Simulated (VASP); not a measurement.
Wanted: the native input for a VASP 6.6.1 run.

```
Task                   : single point
Functional             : r2SCAN
Potentials or basis    : VASP PAW PBE potentials, release 64 (Al, N)
Cutoff                 : 660 eV
k mesh                 : 3 × 3 × 2
Occupations            : gaussian, width 0.01 eV
Spin                   : no spin polarisation
Dipole correction      : no
Further INCAR settings : ALGO = Normal; EDIFF = 1e-06; NBANDS = 16
```

Crystal: AlN.

```
CELL_PARAMETERS angstrom
3.29235 0.00000 0.00000
-1.64617 2.85126 0.00000
0.00000 0.00000 4.13696
ATOMIC_POSITIONS crystal
Al 0.33333 0.66667 0.25000
Al 0.66667 0.33333 0.75000
N 0.66667 0.33333 0.25000
N 0.33333 0.66667 0.75000
```

One way to write it, as run:

POSCAR

```
AlN
1.0
    3.2923467877      0.0000000000      0.0000000000
   -1.6461733939      2.8512559562      0.0000000000
    0.0000000000      0.0000000000      4.1369586102
Al N
2 2
Direct
    0.3333333333      0.6666666667      0.2500000000
    0.6666666667      0.3333333333      0.7500000000
    0.6666666667      0.3333333333      0.2500000000
    0.3333333333      0.6666666667      0.7500000000
```

INCAR.step1

```
PREC = Accurate ; ENCUT = 660
ISMEAR = 0 ; SIGMA = 0.01
LREAL = F ; LASPH = T
NELM = 120 ; NBANDS = 16
GGA = PE ; ALGO = Normal
EDIFF = 1E-5 ; LWAVE = T
LCHARG = F ; GGA_COMPAT = F
```

INCAR.step2

```
PREC = Accurate ; ENCUT = 660
EDIFF = 1E-6 ; ISMEAR = 0
SIGMA = 0.01 ; LREAL = F
LASPH = T ; NELM = 120
ALGO = Normal ; ISIF = 2
LWAVE = F ; LCHARG = F
METAGGA = R2SCAN ; LMIXTAU = T
NBANDS = 16 ; ISTART = 1
GGA_COMPAT = F
```

KPOINTS

```
Automatic mesh
0
Gamma
  3 3 2
```

Potentials or basis: VASP PAW PBE potentials, release 64 (Al, N).

Command:

```sh
$ cat potpaw_PBE.64/Al/POTCAR potpaw_PBE.64/N/POTCAR > POTCAR
$ cp INCAR.step1 INCAR
$ mpirun -np 1 vasp_std > vasp.out
$ cp INCAR.step2 INCAR
$ mpirun -np 1 vasp_std > vasp.out
```

It gave:

| Quantity | Value |
| --- | --- |
| Pressure | -0.5 GPa |
| Band gap on the k mesh | 4.05 eV, direct |

Caveat: the k points lie up to 0.76 Å⁻¹ apart; the PAW data sets were made with another functional, which shifts forces and pressure a little.

Wall time 25 s on 1 thread of AMD EPYC 9R14 (Zen 4) (shared host), peak memory 0.14 GiB.
